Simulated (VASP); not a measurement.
## Rb3Sr2P3: single point with PBE

Crystal: Rb3Sr2P3.

```
Rb Sr P
1.0
     9.21457    0.00000    0.00000
    -4.60728    7.98005    0.00000
     0.00000    0.00000    4.11894
Rb Sr P
3 2 3
Cartesian
  2.3535 0.0000 2.0595
  3.4305 5.9419 2.0595
  -1.1767 2.0382 2.0595
  0.0000 5.3200 0.0000
  4.6073 2.6600 0.0000
  5.8326 0.0000 0.0000
  1.6910 2.9289 0.0000
  -2.9163 5.0511 0.0000
```

The cell was generated, and may not be a known phase.

```yaml
Program: VASP 6.6.1
Task: single point
Functional: PBE
Potentials_or_basis: VASP PAW PBE potentials, release 64 (Rb_sv, Sr_sv, P)
Cutoff: 500 eV
k_mesh: 2 × 2 × 4
Occupations: gaussian, width 0.2 eV
Spin: no spin polarisation
```

| Quantity | Value |
| --- | --- |
| Pressure | 0.1 GPa |
| Largest force | 0.019 eV/Å |
| Band gap on the k mesh | zero (bands 31 and 32 overlap by 1.19 eV) |

Forces in eV/Å, atoms in the order of the input:
```
Rb   0.011  0.000  0.000
Rb  -0.005 -0.009  0.000
Rb  -0.005  0.009  0.000
Sr   0.000  0.000  0.000
Sr   0.000  0.000  0.000
P    0.019  0.000  0.000
P   -0.010 -0.017  0.000
P   -0.010  0.017  0.000
```

Stress tensor (GPa, compression positive):
```
 0.11  0.00  0.00
 0.00  0.11  0.00
 0.00  0.00 -0.03
```

Levels at points of the mesh, in eV from the Fermi level:
| k point | band 29 | band 30 | band 31 | band 32 | band 33 | band 34 | band 35 | band 36 |
| --- | --- | --- | --- | --- | --- | --- | --- | --- |
| (0.00, 0.00, 0.00) | -0.62 | 0.59 | 0.78 | 0.78 | 1.09 | 1.46 | 2.03 | 3.06 |
| (0.50, 0.00, 0.00) | -0.22 | 0.82 | 0.92 | 0.92 | 1.15 | 1.21 | 2.51 | 2.81 |
| (0.00, 0.00, 0.50) | -0.53 | -0.42 | -0.01 | -0.01 | 2.14 | 2.14 | 2.72 | 3.24 |
| (0.50, 0.00, 0.50) | -0.33 | -0.29 | -0.25 | -0.07 | 2.37 | 2.40 | 2.59 | 2.80 |

Run time: 2 min on 1 thread of Intel Xeon 8481C (shared host), peak memory 0.4 GiB.

Caveat: the k points lie up to 0.39 Å⁻¹ apart, too coarse for converged energies and pressures of a metal.
